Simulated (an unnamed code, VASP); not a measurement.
**Al36H: VASP beside the unnamed code**

The input INCAR:

```
  ALGO = Normal
  DIPOL = 0.5 0.5 0.377
  EDIFF = 1E-6
  ENCUT = 520
  GGA = PE
  IDIPOL = 3
  ISIF = 2
  ISMEAR = 0
  IVDW = 12
  LASPH = True
  LCHARG = False
  LDIPOL = True
  LREAL = Auto
  LWAVE = False
  NBANDS = 78
  NELM = 100
  PREC = Accurate
  SIGMA = 0.1
```

The input KPOINTS:

```
k-points
0
Gamma
  6 6 1
```

POSCAR

```
Al36H
1.0
    5.6288445219      0.0000000000      0.0000000000
   -2.8144222609      4.8747223499      0.0000000000
    0.0000000000      0.0000000000     35.9073562080
Al H
36 1
Direct
    0.1666666667      0.3333333333      0.1113977865
    0.1666666667      0.8333333333      0.1113977865
    0.6666666667      0.3333333333      0.1113977865
    0.6666666667      0.8333333333      0.1113977865
    0.0000000000      0.0000000000      0.1757372983
    0.0000000000      0.5000000000      0.1757372983
    0.5000000000      0.0000000000      0.1757372983
    0.5000000000      0.5000000000      0.1757372983
    0.3333333333      0.1666666667      0.2400768102
    0.3333333333      0.6666666667      0.2400768102
    0.8333333333      0.1666666667      0.2400768102
    0.8333333333      0.6666666667      0.2400768102
    0.0000000000      0.0000000000      0.3044163221
    0.0000000000      0.5000000000      0.3044163221
    0.5000000000      0.0000000000      0.3044163221
    0.5000000000      0.5000000000      0.3044163221
    0.1666666667      0.3333333333      0.3682539347
    0.1666666667      0.8333333333      0.3682539347
    0.6666666667      0.3333333333      0.3682539347
    0.6666666667      0.8333333333      0.3682539347
    0.0000000000      0.0000000000      0.4320699059
    0.0000000000      0.5000000000      0.4320699059
    0.5000000000      0.0000000000      0.4320699059
    0.5000000000      0.5000000000      0.4320699059
    0.3333333333      0.1666666667      0.4967844642
    0.3333333333      0.6666666667      0.4967844642
    0.8333333333      0.1666666667      0.4967844642
    0.8333333333      0.6666666667      0.4967844642
    0.0000000000      0.0000000000      0.5611166564
    0.0000000000      0.5000000000      0.5611166564
    0.5000000000      0.0000000000      0.5611166564
    0.5000000000      0.5000000000      0.5611166564
    0.1666666667      0.3333333333      0.6268174153
    0.1666666667      0.8333333333      0.6268174153
    0.6666666667      0.3333333333      0.6268174153
    0.6666666667      0.8333333333      0.6268174153
    0.5000000000      0.5000000000      0.6964410318
```

Input for the unnamed code:

```yaml
crystal:
  lattice:
    - [5.6288445219, 0.0, 0.0]
    - [-2.8144222609, 4.8747223499, 0.0]
    - [0.0, 0.0, 35.907356208]
  atoms:
    - { symbol: Al, position: [0.1666666667, 0.3333333333, 0.1113977865] }
    - { symbol: Al, position: [0.1666666667, 0.8333333333, 0.1113977865] }
    - { symbol: Al, position: [0.6666666667, 0.3333333333, 0.1113977865] }
    - { symbol: Al, position: [0.6666666667, 0.8333333333, 0.1113977865] }
    - { symbol: Al, position: [0.0, 0.0, 0.1757372983] }
    - { symbol: Al, position: [0.0, 0.5, 0.1757372983] }
    - { symbol: Al, position: [0.5, 0.0, 0.1757372983] }
    - { symbol: Al, position: [0.5, 0.5, 0.1757372983] }
    - { symbol: Al, position: [0.3333333333, 0.1666666667, 0.2400768102] }
    - { symbol: Al, position: [0.3333333333, 0.6666666667, 0.2400768102] }
    - { symbol: Al, position: [0.8333333333, 0.1666666667, 0.2400768102] }
    - { symbol: Al, position: [0.8333333333, 0.6666666667, 0.2400768102] }
    - { symbol: Al, position: [0.0, 0.0, 0.3044163221] }
    - { symbol: Al, position: [0.0, 0.5, 0.3044163221] }
    - { symbol: Al, position: [0.5, 0.0, 0.3044163221] }
    - { symbol: Al, position: [0.5, 0.5, 0.3044163221] }
    - { symbol: Al, position: [0.1666666667, 0.3333333333, 0.3682539347] }
    - { symbol: Al, position: [0.1666666667, 0.8333333333, 0.3682539347] }
    - { symbol: Al, position: [0.6666666667, 0.3333333333, 0.3682539347] }
    - { symbol: Al, position: [0.6666666667, 0.8333333333, 0.3682539347] }
    - { symbol: Al, position: [0.0, 0.0, 0.4320699059] }
    - { symbol: Al, position: [0.0, 0.5, 0.4320699059] }
    - { symbol: Al, position: [0.5, 0.0, 0.4320699059] }
    - { symbol: Al, position: [0.5, 0.5, 0.4320699059] }
    - { symbol: Al, position: [0.3333333333, 0.1666666667, 0.4967844642] }
    - { symbol: Al, position: [0.3333333333, 0.6666666667, 0.4967844642] }
    - { symbol: Al, position: [0.8333333333, 0.1666666667, 0.4967844642] }
    - { symbol: Al, position: [0.8333333333, 0.6666666667, 0.4967844642] }
    - { symbol: Al, position: [0.0, 0.0, 0.5611166564] }
    - { symbol: Al, position: [0.0, 0.5, 0.5611166564] }
    - { symbol: Al, position: [0.5, 0.0, 0.5611166564] }
    - { symbol: Al, position: [0.5, 0.5, 0.5611166564] }
    - { symbol: Al, position: [0.1666666667, 0.3333333333, 0.6268174153] }
    - { symbol: Al, position: [0.1666666667, 0.8333333333, 0.6268174153] }
    - { symbol: Al, position: [0.6666666667, 0.3333333333, 0.6268174153] }
    - { symbol: Al, position: [0.6666666667, 0.8333333333, 0.6268174153] }
    - { symbol: H, position: [0.5, 0.5, 0.6964410318] }
basis:
  ecutwfc: 420
kpoints:
  mp_grid: { grid: [6, 6, 1] }
hamiltonian:
  xc: pbe
  pseudopotentials: { kind: paw, paw: { folder: soft_1 } }
  dispersion: d3bj
scf:
  occupations: { method: gaussian, width: 0.1 }
output:
  forces: true
  eigenvalues: true
efield:
  axis: 3
  dipole_correction: true
  ramp_width: 0.04
```

Alike in both runs: task single point; functional PBE; dispersion D3(BJ); k mesh 6 × 6 × 1; occupations gaussian, width 0.1 eV; no spin polarisation.

```csv
,VASP,unnamed code
version,VASP 6.6.1,unnamed code
potentials or method,"VASP PAW PBE potentials, release 64 (Al, H)","scalar-relativistic, plane waves, PAW"
plane-wave cutoff (eV),520,420
valence electrons in the cell,109,109
```

|  | VASP | unnamed code | unnamed code less VASP |
| --- | --- | --- | --- |
| gap on the k mesh at the Fermi level (eV) | none | none | - |
| rms of the force components (eV/Å) | 0.146 | 0.146 | +0.0001 |

Atom by atom the forces differ by 0.001 eV/Å (rms over components). A gap of «none» marks a metal or a gap that the smearing closes.

Time and hardware:

|  | VASP | unnamed code |
| --- | --- | --- |
| wall time | not given | 31 s |
| run on | 1 core | 2 threads |
| processor | Intel Xeon Platinum 8488C (Sapphire Rapids) | Intel Xeon Platinum 8259CL (Skylake/Cascade Lake) |
| launch command | `mpirun -np 1 vasp_std > vasp.out` | `dft run input.yaml --threads 2 --pin off --max-ram 6144MiB --backend cpu --events-out ev --progress --plain --runs-dir out` |

Each time is that of a single run on a host shared with other jobs, which can slow it. A run may also have computed things that aren't shown. The unnamed code was a development build.
